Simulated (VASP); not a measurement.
A run of VASP 6.6.1 is set up as follows.

INCAR

```
SYSTEM = Ti6C
  PREC = Accurate
  ENCUT = 520
  EDIFF = 1E-6
  ISMEAR = 0
  SIGMA = 0.1
  LREAL = .FALSE.
  LASPH = .TRUE.
  NELM = 60
  ALGO = Normal
  ISIF = 2
  LWAVE = .FALSE.
  LCHARG = .FALSE.
  LDIPOL = .TRUE.
  IDIPOL = 3
  DIPOL = 0.5 0.5 0.339
  GGA = PE
  NBANDS = 47
```

File KPOINTS:

```
Automatic mesh
0
G
  6 6 1
  0 0 0
```

Contents of POSCAR:

```
Ti6C
1.0
    4.6037402166      0.0000000000      0.0000000000
   -2.3018701083      3.9869559800      0.0000000000
    0.0000000000      0.0000000000     19.9968207969
Ti C
6 1
Direct
    0.6666666667      0.3333333333      0.2000317971
    0.3333333333      0.6666666666      0.2470259940
    0.0000000000      0.0000000000      0.2940201911
    0.6666666667      0.3333333333      0.3353091166
    0.3333333333      0.6666666666      0.3717707096
    0.0000000000      0.0000000000      0.4249085834
    0.2222222222      0.1111111111      0.4996838397
```

Potentials or basis: VASP PAW PBE potentials, release 64 (Ti_sv, C).

The run is started by

```bash
$ cat potpaw_PBE.64/Ti_sv/POTCAR potpaw_PBE.64/C/POTCAR > POTCAR
$ mpirun -np 1 vasp_std > vasp.out
```

(1) Predict the largest force.

(2) Predict the band gap on the k mesh.

Answers

(1) 1.778 eV/Å.

(2) zero (bands 38 and 39 overlap by 0.24 eV).

Cost: the PBE single point behind this (7 atoms in its input) took 23 min (wall time) on one MPI rank of AMD EPYC 7571. The host was shared, so the time is rough.
